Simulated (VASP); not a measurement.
InGaAsP:

```
In As Ga P
1.0
     2.83000   -2.83000    0.00000
     0.00000    0.00000    5.66000
    -2.92538   -2.92538    0.00000
In As Ga P
1 1 1 1
Direct
  0.99887 0.98221 0.00517
  0.01194 0.26594 0.50882
  0.45302 0.50587 0.50698
  0.51011 0.76423 0.02591
```

Base run:

* Program: VASP 6.6.1
* Functional: LDA
* Potentials or basis: VASP PAW LDA potentials, release 64 (In_d, As, Ga_d, P)
* Cutoff: 400 eV
* k mesh: 4 × 3 × 4
* Occupations: fermi-dirac, width 0.05 eV
* Spin: no spin polarisation

Its results: band gap on the k mesh 0.22 eV; pressure 2.8 GPa; largest force 2.927 eV/Å.

Task: The run is repeated on the same cell with these changes: functional from LDA to PBEsol; potentials or basis from VASP PAW LDA potentials, release 64 (In_d, As, Ga_d, P) to VASP PAW PBE potentials, release 64 (In_d, As, Ga_d, P). What comes out?

Result: Band gap on the k mesh 0.29 eV; pressure 4.7 GPa; largest force 3.010 eV/Å.

Caveats: semilocal functionals underestimate gaps, and a narrow one can read as zero; spin-orbit coupling is left out, which moves the levels of the heavy elements; forces of over 1 eV/Å act on the atoms, so gaps and moduli don't describe the material at rest (at least some runs); the cell stands under pressure (at least some runs); the PAW data sets were made with another functional, which shifts forces and pressure a little (at least some runs).

A k mesh can miss the band edges.

Wall times with 4 atoms in the input: PBEsol single point, 53 s; LDA single point, 91 s. They ran on one MPI rank of Intel Xeon 8481C. Launch command: `mpirun -np 1 vasp_std > vasp.out`. This isn't a like-for-like benchmark. The hosts were shared with other jobs, which can slow a run.
